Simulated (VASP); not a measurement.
Runs of VASP 6.6.1 on GaP. The structure is that of space group F-43m (No. 216), or close to it. The cells are those of the table. 

```csv
level,cell,k mesh,cutoff (eV),smearing,grid for exact exchange (PRECFOCK),share of exact exchange,screening parameter,gap on the mesh (eV),pressure (GPa)
PBEsol-based screened hybrid with 25 % exact exchange,"a = 3.802 Å, angles 60.0°, 2 atoms",4 × 4 × 4,520,fermi-dirac 0.05 eV,Normal,0.25,0.207 1/Å,2.12,2.7
PBEsol-based screened hybrid with 25 % exact exchange,"a = 3.880 Å, angles 60.0°, 2 atoms",4 × 4 × 4,520,fermi-dirac 0.05 eV,Normal,0.25,0.207 1/Å,2.24,-2.9
PBEsol-based screened hybrid with 25 % exact exchange,"a = 3.905 Å, angles 60.0°, 2 atoms",4 × 4 × 4,520,fermi-dirac 0.05 eV,Normal,0.25,0.207 1/Å,2.28,-4.4
PBE0,"a = 3.854 Å, angles 60.0°, 2 atoms",6 × 6 × 6,520,gaussian 0.01 eV,Normal,0.25,-,2.98,0.3
PBEsol,"a = 4.152 Å, angles 60.0°, 2 atoms",8 × 8 × 8,500,gaussian 0.05 eV,-,-,-,0.04,-11.5
PBEsol-based screened hybrid with 25 % exact exchange,"a = 3.828 Å, angles 60.0°, 2 atoms",4 × 4 × 4,520,fermi-dirac 0.05 eV,Normal,0.25,0.207 1/Å,2.16,0.7
PBEsol-based screened hybrid with 25 % exact exchange,"a = 3.775 Å, angles 60.0°, 2 atoms",4 × 4 × 4,520,fermi-dirac 0.05 eV,Normal,0.25,0.207 1/Å,(a),(b)
PBEsol-based screened hybrid with 25 % exact exchange,"a = 3.854 Å, angles 60.0°, 2 atoms",4 × 4 × 4,520,fermi-dirac 0.05 eV,Normal,0.25,0.207 1/Å,2.20,-1.2
```

Alike in all rows: task single point; potentials or basis VASP PAW PBE potentials, release 64 (Ga_d, P); no spin polarisation.

Estimate the missing entries.

(a) 2.07; (b) 5.1.

Caveats: some runs use coarse meshes; the PAW data sets were made with another functional, which shifts forces and pressure a little; the cell stands under tension (at least some runs); semilocal functionals underestimate gaps, and a narrow one can read as zero (at least some runs).

A k mesh can miss the band edges, and the runs leave out spin-orbit coupling on Ga.

Run times: 8 timed runs behind this (inputs of 2 atoms) needed 18 s to 37 min of wall time each (median 9 min), on one MPI rank of various AMD EPYC and Intel Xeon processors. Of these: PBEsol single point, 18 s; PBE0 single point, 37 min. Launch command: `mpirun -np 1 vasp_std > vasp.out`. Each time covers all that its run computed. The hosts were shared with other jobs, which can slow a run.
